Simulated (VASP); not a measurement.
# Mo (Im-3m) in VASP: a series of runs

The runs below take Mo through relaxation of cell and atoms, single point, with r2SCAN.

Everything below comes from runs of VASP 6.6.1. Logs are shortened: lines on timing, memory, paths and dates and some standing lists are left out, and cuts for length are marked.

## (1) The cell of the first run

Symmetry: Im-3m, No. 229, cubic system. The conventional cell has a = 3.147 Å, b = 3.147 Å, c = 3.147 Å, α = 90.00°, β = 90.00°, γ = 90.00°. Within 3.6 Å of Mo (site symmetry m-3m) lie 14 Mo at 2.73 to 3.15 Å.

## (2) Relaxation of cell and atoms, r2SCAN

POSCAR reads:

```
Mo
1.0
   -1.5734200000      1.5734200000      1.5734200000
    1.5734200000     -1.5734200000      1.5734200000
    1.5734200000      1.5734200000     -1.5734200000
Mo
1
Direct
    0.0000000000      0.0000000000      0.0000000000
```

INCAR.step1 reads:

```
PREC     = Accurate       # precision mode
ENCUT    = 550            # plane-wave cutoff, eV
ISMEAR   = 1              # smearing method
SIGMA    = 0.15           # smearing width, eV
LREAL    = F              # projectors in reciprocal space
LASPH    = T              # aspherical terms in the spheres
NELM     = 120            # most SCF steps
GGA      = PE             # functional
ALGO     = Normal         # electronic algorithm
EDIFF    = 1E-5           # SCF threshold, eV
LWAVE    = T              # write WAVECAR
LCHARG   = F              # write CHGCAR
GGA_COMPAT= F            
IBRION   = 2              # ionic algorithm
ISIF     = 3              # what is computed and relaxed
EDIFFG   = -0.005         # ionic threshold
NELMIN   = 4            
NSW      = 100            # ionic steps
```

INCAR.step2 reads:

```
PREC     = Accurate       # precision mode
ENCUT    = 550            # plane-wave cutoff, eV
EDIFF    = 1E-7           # SCF threshold, eV
ISMEAR   = 1              # smearing method
SIGMA    = 0.15           # smearing width, eV
LREAL    = F              # projectors in reciprocal space
LASPH    = T              # aspherical terms in the spheres
NELM     = 120            # most SCF steps
ALGO     = Normal         # electronic algorithm
ISIF     = 3              # what is computed and relaxed
LWAVE    = F              # write WAVECAR
LCHARG   = F              # write CHGCAR
METAGGA  = R2SCAN         # meta-GGA
LMIXTAU  = T            
IBRION   = 2              # ionic algorithm
NSW      = 80             # ionic steps
EDIFFG   = -0.01          # ionic threshold
ISTART   = 1            
GGA_COMPAT= F            
NELMIN   = 4
```

KPOINTS reads:

```
regular mesh
0
Gamma
  9 9 9
```

Potentials or basis: VASP PAW PBE potentials, release 64 (Mo_sv).

The run is started by

```sh
$ cat potpaw_PBE.64/Mo_sv/POTCAR > POTCAR
$ cp INCAR.step1 INCAR
$ mpirun -np 1 vasp_std > vasp.out
$ cp INCAR.step2 INCAR
$ mpirun -np 1 vasp_std > vasp.out
```

OUTCAR:

```text
PREC = Accurate
   ENCUT = 550
   EDIFF = 1E-7
   ISMEAR = 1
   LREAL = F
   LASPH = T
   NELM = 120
   ISIF = 3
   METAGGA = R2SCAN
   IBRION = 2
   NSW = 80
   EDIFFG = -0.01
   ISTART = 1
   NELMIN = 4

 ion  position               nearest neighbor table
   1  0.000  0.000  0.000-

  LATTYP: Found a body centered cubic cell.
 ALAT       =     3.1468400000

  Lattice vectors:

 A1 = (  -1.5734200000,   1.5734200000,   1.5734200000)
 A2 = (   1.5734200000,  -1.5734200000,   1.5734200000)
 A3 = (   1.5734200000,   1.5734200000,  -1.5734200000)

Analysis of symmetry for initial positions (statically):
=====================================================================
 Subroutine PRICEL returns:
 Original cell was already a primitive cell.

 Routine SETGRP: Setting up the symmetry group for a
 body centered cubic supercell.

 Subroutine GETGRP returns: Found 48 space group operations
 (whereof 48 operations were pure point group operations)
 out of a pool of 48 trial point group operations.

The static configuration has the point symmetry O_h .

Analysis of symmetry for dynamics (positions and initial velocities):
=====================================================================
 Subroutine PRICEL returns:
 Original cell was already a primitive cell.

 Routine SETGRP: Setting up the symmetry group for a
 body centered cubic supercell.

 Subroutine GETGRP returns: Found 48 space group operations
 (whereof 48 operations were pure point group operations)
 out of a pool of 48 trial point group operations.

The dynamic configuration has the point symmetry O_h .

 Subroutine INISYM returns: Found 48 space group operations
 (whereof 48 operations are pure point group operations),
 and found     1 'primitive' translations

----------------------------------------------------------------------------------------

                                     Primitive cell

  volume of cell :      15.5810

  direct lattice vectors                    reciprocal lattice vectors
    -1.573420000  1.573420000  1.573420000     0.000000000  0.317779105  0.317779105
     1.573420000 -1.573420000  1.573420000     0.317779105  0.000000000  0.317779105
     1.573420000  1.573420000 -1.573420000     0.317779105  0.317779105  0.000000000

  length of vectors
     2.725243382  2.725243382  2.725243382     0.449407521  0.449407521  0.449407521

  position of ions in fractional coordinates (direct lattice)
     0.000000000  0.000000000  0.000000000

  ion indices of the primitive-cell ions
   primitive index   ion index
                 1           1

----------------------------------------------------------------------------------------

 KPOINTS: regular mesh

Automatic generation of k-mesh.
 Grid dimensions read from file:
 generate k-points for:    9    9    9

 Generating k-lattice:

  Cartesian coordinates                     Fractional coordinates (reciprocal lattice)
     0.000000000  0.035308789  0.035308789     0.111111111  0.000000000  0.000000000
     0.035308789  0.000000000  0.035308789     0.000000000  0.111111111  0.000000000
     0.035308789  0.035308789  0.000000000     0.000000000  0.000000000  0.111111111

  Length of vectors
     0.049934169  0.049934169  0.049934169

  Shift w.r.t. Gamma in fractional coordinates (k-lattice)
     0.000000000  0.000000000  0.000000000

 Subroutine IBZKPT returns following result:
 ===========================================

 Found     35 irreducible k-points:

 Following reciprocal coordinates:
            Coordinates               Weight
  0.000000  0.000000  0.000000      1.000000
  0.111111  0.000000  0.000000     12.000000
  0.222222  0.000000  0.000000     12.000000
  0.333333  0.000000  0.000000     12.000000
  0.444444  0.000000  0.000000     12.000000
  0.111111  0.111111  0.000000     24.000000
[... 16 lines left out ...]
 -0.333333  0.444444  0.111111     48.000000
 -0.444444 -0.444444  0.111111     24.000000
 [... further k-points ...]
   k-points           NKPTS =     35   k-points in BZ     NKDIM =     35   number of bands    NBANDS=     11
   number of dos      NEDOS =    301   number of ions     NIONS =      1
   total plane-waves  NPLWV =  13824
   dimension x,y,z NGX =    24 NGY =   24 NGZ =   24
   dimension x,y,z NGXF=    48 NGYF=   48 NGZF=   48
   ions per type =               1
   NGX,Y,Z   is equivalent  to a cutoff of  14.64, 14.64, 14.64 a.u.
   NGXF,Y,Z  is equivalent  to a cutoff of  29.28, 29.28, 29.28 a.u.
 SYSTEM =  unknown system
   PREC   = accura    normal or accurate (medium, high low for compatibility)
   ISTART =      1    job   : 0-new  1-cont  2-samecut
   ICHARG =      0    charge: 1-file 2-atom 10-const
   ISPIN  =      1    spin polarized calculation?
   LNONCOLLINEAR =      F non collinear calculations
   LSORBIT =      F    spin-orbit coupling
   LASPH  =      T    aspherical Exc in radial PAW
   ENCUT  =  550.0 eV  40.42 Ry    6.36 a.u.   5.21  5.21  5.21*2*pi/ulx,y,z
   NELM   =    120;   NELMIN=  4; NELMDL=  0     # of ELM steps
   EDIFF  = 0.1E-06   stopping-criterion for ELM
   LREAL  =      F    real-space projection
   EDIFFG = -.1E-01   stopping-criterion for IOM
   NSW    =     80    number of steps for IOM
   IBRION =      2    ionic relax: 0-MD 1-quasi-New 2-CG
   NFREE  =      1    steps in history (QN), initial steepest desc. (CG)
   ISIF   =      3    stress and relaxation
   ISYM   =      2    0-nonsym 1-usesym 2-fastsym
   POTIM  = 0.5000    time-step for ionic-motion
   TEBEG  =    0.0;   TEEND  =   0.0 temperature during run
   PSTRESS=    0.0 pullay stress
   NELECT =      14.0000    total number of electrons
   NUPDOWN=      -1.0000    fix difference up-down
   EMIN   =  10.00;   EMAX   =-10.00  energy-range for DOS
   EFERMI =   0.00;   METHOD = LEGACY
   ISMEAR =     1;   SIGMA  =   0.15  broadening in eV -4-tet -1-fermi 0-gaus
   EFERMI_NEDOS =   21; number of points for ismear=-14 and -15
   IALGO  =     38    algorithm
   IMIX   =      4    mixing-type and parameters
     AMIX     =   0.40;   BMIX     =  1.00
     AMIX_MAG =   1.60;   BMIX_MAG =  1.00
  volume/ion in A,a.u.               =      15.58       105.15
  Fermi-wavevector in a.u.,A,eV,Ry     =   1.579742  2.985280 33.954495  2.495585
  Thomas-Fermi vector in A             =   2.680075
   LORBIT       =      0    0 simple, 1 ext, 2 COOP (PROOUT), +10 PAW based schemes
   METAGGA = R2SCAN    functional components
   LHFCALC =     F    Hartree Fock is set to
   AEXX    =    0.0000 exact exchange contribution
   IVDW    =     0    specifies the selected vdW correction
   LEPSILON=     F    determine dielectric tensor
   LRPA    =     F    only Hartree local field effects (RPA)
 conjugate gradient relaxation of ions
 non-spin polarized calculation
 Methfessel and Paxton  Order N= 1 SIGMA  =   0.15
  energy-cutoff  :      550.00
  volume of cell :       15.58
 maximum number of plane-waves:       470
 NGX is ok and might be reduce to    24

--------------------------------------- Ionic step        1  -------------------------------------------

 number of electron      14.0000002 magnetization

 Free energy of the ion-electron system (eV)
  ---------------------------------------------------
  ext. energy  EPLUGINS =         0.00000000
  ---------------------------------------------------
  free energy    TOTEN  =       -26.09029376 eV

  energy without entropy =      -26.08919781  energy(sigma->0) =      -26.08992844

------------------------ aborting loop because EDIFF is reached ----------------------------------------

  FORCE on cell =-STRESS in cart. coord.  units (eV):
  Direction    XX          YY          ZZ          XY          YZ          ZX
  --------------------------------------------------------------------------------------
  -------------------------------------------------------------------------------------
  Total        0.1494530      0.1494530      0.1494530      0.0000000     -0.0000000      0.0000000
  in kB       15.3681373     15.3681373     15.3681373      0.0000000     -0.0000000      0.0000000
  external PRESSURE =      15.3681373 kB  Pullay stress =       0.0000000 kB
[... 55 lines left out ...]
  energy  without entropy=      -26.0866594788  energy(sigma->0) =      -26.08702003

--------------------------------------- Ionic step        3  -------------------------------------------

 number of electron      14.0000002 magnetization

 Free energy of the ion-electron system (eV)
  ---------------------------------------------------
  ext. energy  EPLUGINS =         0.00000000
  ---------------------------------------------------
  free energy    TOTEN  =       -26.09069498 eV

  energy without entropy =      -26.08976188  energy(sigma->0) =      -26.09038394

 E-fermi :  12.5204     XC(G=0): -14.6241

 val. band max:       12.4931852654   @ k =  -0.2222   0.2222   0.1111
 cond. band min:      12.7373284091   @ k =  -0.4444   0.4444   0.2222
 fundamental gap:      0.2441431437
 Fermi energy:        12.5204211328

 k-point     1 :       0.0000    0.0000    0.0000
  band No.  band energies     occupation
      1     -50.7134      2.00000
      2     -23.1906      2.00000
      3     -23.1906      2.00000
      4     -23.1906      2.00000
      5       4.8582      2.00000
      6      11.0961      2.00000
      7      11.0961      2.00000
      8      11.0961      2.00000
      9      14.4151     -0.00000
     10      14.4151     -0.00000
     11      28.0073      0.00000
[... 309 lines left out ...]
 k-point    24 :      -0.4444   -0.4444    0.1111
  band No.  band energies     occupation
      1     -50.3738      2.00000
      2     -24.5312      2.00000
      3     -23.8951      2.00000
      4     -23.4268      2.00000
      5       7.9893      2.00000
      6       9.8843      2.00000
      7      10.5813      2.00000
      8      13.3734     -0.00000
      9      16.3387      0.00000
     10      19.8943      0.00000
     11      23.9959      0.00000

 [... further k-points ...]

------------------------ aborting loop because EDIFF is reached ----------------------------------------

  FORCE on cell =-STRESS in cart. coord.  units (eV):
  Direction    XX          YY          ZZ          XY          YZ          ZX
  --------------------------------------------------------------------------------------
  -------------------------------------------------------------------------------------
  Total        0.0003070      0.0003070      0.0003070     -0.0000000     -0.0000000      0.0000000
  in kB        0.0313997      0.0313997      0.0313997     -0.0000000     -0.0000000      0.0000000
  external PRESSURE =       0.0313997 kB  Pullay stress =       0.0000000 kB
[... 16 lines left out ...]
  FREE ENERGIE OF THE ION-ELECTRON SYSTEM (eV)
  ---------------------------------------------------
  free  energy   TOTEN  =       -26.0906949759 eV

  energy  without entropy=      -26.0897618784  energy(sigma->0) =      -26.09038394

 reached required accuracy - stopping structural energy minimisation
```

Wall time 3.1 min (1 thread of Intel Xeon 8481C, shared host); peak memory 0.15 GiB.

What came out:

- Free energy: -26.0907 eV
- Relaxed volume: 15.67 Å³/atom
- Relaxed cell: a = 2.730 Å, b = 2.730 Å, c = 2.730 Å, α = 109.47°, β = 109.47°, γ = 109.47°
- Space group after relaxing (to 0.1 Å): Im-3m (No. 229)
- Energy gained by relaxing: 0.4 meV/atom
- Ionic steps: 3
- Pressure after relaxing: 0.0 GPa
- Band gap on the k mesh: zero (bands 7 and 8 overlap by 4.80 eV)

Step by step:
```tsv
step	energy change (eV)	largest force (eV/Å)	pressure (GPa)	volume (Å³)
1	0.0000	0.0000	1.54	15.58
2	0.0031	0.0000	-4.32	15.92
3	-0.0004	0.0000	0.00	15.67
```

Final structure:
```
Mo
1.0
    -1.57628    1.57628    1.57628
     1.57628   -1.57628    1.57628
     1.57628    1.57628   -1.57628
Mo
1
Direct
  0.00000 0.00000 0.00000
```

Caveat: the PAW data sets were made with another functional, which shifts forces and pressure a little.

[end of part 1 of 2]

The gap in the log of VASP goes by the Fermi energy; the results here count the filled bands.